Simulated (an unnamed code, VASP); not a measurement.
Hg: VASP beside the unnamed code

```
Hg
1.0
    -2.92975    2.92975    1.57255
     2.92975   -2.92975    1.57255
     2.92975    2.92975   -1.57255
Hg
2
Cartesian
  0.0000 2.9298 0.7863
  0.0000 0.0000 0.0000
```

Alike in both runs: task single point; functional PBE; k mesh 18 × 18 × 18; occupations gaussian, width 0.15 eV; no spin polarisation.

|  | VASP | unnamed code |
| --- | --- | --- |
| version | VASP 6.6.1 | unnamed code |
| potentials or method | VASP PAW PBE potentials, release 64 (Hg) | scalar-relativistic, plane waves, PAW |
| plane-wave cutoff (eV) | 520 | 420 |
| valence electrons in the cell | 24 | 40 |

```tsv
	VASP	unnamed code	unnamed code less VASP
gap on the k mesh at the Fermi level (eV)	none	none	-
pressure (GPa)	1.8	1.5	-0.23
traceless stress, the component that is largest in VASP (GPa)	-0.27	-0.24	+0.023
```

A gap of «none» marks a metal or a gap that the smearing closes. The functional is the same, so the differences come from potentials, cutoffs and numerics. VASP's potentials hold 24 valence electrons a cell and the unnamed code's 40, so a difference there can come from the potentials and not from the codes.

Spin-orbit coupling is off throughout.

Run times:

- unnamed code: 28 s of wall time on 1 thread (processor not recorded), started by `dft run input.yaml --threads 1 --pin off --max-ram 1228MiB --backend cpu --events-out ev --progress --plain --runs-dir out`.

Each time is that of a single run on a host shared with other jobs, which can slow it. A time includes anything else that the run computed. The unnamed code was a development build. These times show the scale of the cost.
